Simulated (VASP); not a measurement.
Here is a VASP 6.6.1 calculation.

The input POSCAR:

```
CoCl2
1.0
    3.5700030000      0.0000000000      0.0000000000
   -0.1664830000      5.8766730000      0.0000000000
    0.0000000000      0.0000000000     21.0995220000
Co Cl
3 6
Direct
    0.4361160000      0.9998510000      0.1122870000
    0.9875590000      0.0302130000      0.2637870000
    0.4152680000      0.0125700000      0.4072320000
    0.4034860000      0.2044620000      0.0202420000
    0.9224330000      0.2470370000      0.1612850000
    0.3957980000      0.2386660000      0.3105400000
    0.8954790000      0.7811250000      0.0697640000
    0.4693340000      0.7837340000      0.2133600000
    0.9651260000      0.7332090000      0.3646270000
```

File INCAR.step1:

```
SYSTEM = CoCl2
PREC     = Accurate       ! precision mode
ENCUT    = 520            ! plane-wave cutoff, eV
ISMEAR   = -1             ! smearing method
SIGMA    = 0.1            ! smearing width, eV
LREAL    = .False.        ! projectors in reciprocal space
LASPH    = .True.         ! aspherical terms in the spheres
NELM     = 150            ! most SCF steps
ISPIN    = 2              ! spin polarisation
MAGMOM   = 3 -3 3 0 0 0 0 0 0 ! initial moments
LMAXMIX  = 4              ! l up to which the mixer works
LDAU     = .True.         ! DFT+U
LDAUTYPE = 1            
LDAUL    = 2 -1           ! shell
LDAUU    = 3.3 0          ! U, eV
LDAUJ    = 0.66 0       
NBANDS   = 48             ! bands
GGA      = PE             ! functional
ALGO     = Normal         ! electronic algorithm
EDIFF    = 1E-4           ! SCF threshold, eV
LWAVE    = .True.         ! write WAVECAR
LCHARG   = .False.        ! write CHGCAR
```

Contents of INCAR.step2:

```
SYSTEM = CoCl2
PREC     = Accurate       ! precision mode
ENCUT    = 520            ! plane-wave cutoff, eV
EDIFF    = 1E-7           ! SCF threshold, eV
ISMEAR   = -1             ! smearing method
SIGMA    = 0.1            ! smearing width, eV
LREAL    = .False.        ! projectors in reciprocal space
LASPH    = .True.         ! aspherical terms in the spheres
NELM     = 150            ! most SCF steps
ALGO     = Normal         ! electronic algorithm
ISIF     = 2              ! what is computed and relaxed
LWAVE    = .False.        ! write WAVECAR
LCHARG   = .False.        ! write CHGCAR
ISPIN    = 2              ! spin polarisation
MAGMOM   = 3 -3 3 0 0 0 0 0 0 ! initial moments
LORBIT   = 11             ! projections on sites
LMAXMIX  = 4              ! l up to which the mixer works
LDAU     = .True.         ! DFT+U
LDAUTYPE = 1            
LDAUL    = 2 -1           ! shell
LDAUU    = 3.3 0          ! U, eV
LDAUJ    = 0.66 0       
LDAUPRINT= 1            
METAGGA  = R2SCAN         ! meta-GGA
LMIXTAU  = .True.       
NBANDS   = 48             ! bands
ISTART   = 1
```

KPOINTS

```
Automatic mesh
0
Gamma
  5 3 1
  0 0 0
```

Potentials or basis: VASP PAW PBE potentials, release 64 (Co, Cl).

Command:

```sh
$ cat potpaw_PBE.64/Co/POTCAR potpaw_PBE.64/Cl/POTCAR > POTCAR
$ cp INCAR.step1 INCAR
$ mpirun -np 1 vasp_std > vasp.out
$ cp INCAR.step2 INCAR
$ mpirun -np 1 vasp_std > vasp.out
```

Task: Predict the largest force.

Result: 3.044 eV/Å.

Task: Predict the site moments.

Result: Co +2.75, -2.74, +2.09; Cl +0.42, +0.01, -0.05, +0.17, -0.03, -0.01 μB.

Task: Predict the net moment.

Result: 2.79 μB per cell.

Forces in eV/Å, atoms in the order of the input:
```
Co  -0.452  0.225 -0.185
Co  -1.724 -1.632 -1.905
Co   0.077 -0.900 -1.564
Cl  -0.005  0.161 -0.069
Cl   0.342 -0.351  0.643
Cl   1.650  0.978  1.628
Cl   0.457 -0.300 -0.013
Cl  -0.119  0.494  0.572
Cl  -0.226  1.325  0.893
```

Caveat: the PAW data sets were made with another functional, which shifts forces and pressure a little. The state reached can hang on the start; a lower one may exist.

The r2SCAN+U single point behind this (9 atoms in its input) took 2.6 h of wall time on one MPI rank of AMD EPYC 7R43 (Zen 3). The host was shared, so the time is rough.
